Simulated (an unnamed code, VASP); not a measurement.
## One calculation of MoS, two programs

```xyz
2
Lattice="3.0056 0.0000 0.0000 0.0000 3.0056 0.0000 0.0000 0.0000 3.0056" Properties=species:S:1:pos:R:3 pbc="T T T"
Mo    0.0000    0.0000    0.0000
S     1.5028    1.5028    1.5028
```

Alike in both runs: task single point; functional PBE; k mesh 14 × 14 × 14; occupations gaussian, width 0.05 eV; collinear spin; Hubbard terms Mo d U = 4.0 eV.

```csv
,VASP,unnamed code
version,VASP 6.6.1,unnamed code
potentials or method,"VASP PAW PBE potentials, release 64 (Mo_sv, S)","scalar-relativistic, plane waves, PAW"
plane-wave cutoff (eV),520,420
valence electrons in the cell,20,20
```

VASP gave:

- gap on the k mesh at the Fermi level (eV): none
- pressure (GPa): 16.1
- net moment per atom (μB): 0.72
- size of the moment on the site where the two differ most (μB): 1.42

Q: What did the unnamed code give for the same quantities?

A: gap on the k mesh at the Fermi level (eV): none; pressure (GPa): 14.1; net moment per atom (μB): 0.69; size of the moment on the site where the two differ most (μB): 1.21.

Site moments also hang on the region over which each program counts them. The programs project onto different local orbitals, so the same U acts differently, and such runs can settle in different states. A gap of «none» marks a metal or a gap that the smearing closes. The unnamed code's warnings: filled band counts differ across k points.

Cost of the runs:

- unnamed code: 133 s of wall time on 1 thread of an AMD EPYC 9R45 (Zen 5), started by `dft run input.yaml --threads 1 --pin off --max-ram 2560MiB --backend cpu --events-out ev --progress --plain --runs-dir out`.

Each time is that of a single run on a shared host, so it is rough. A run may also have computed things that aren't shown. The unnamed code was a development build. These times show the scale of the cost.
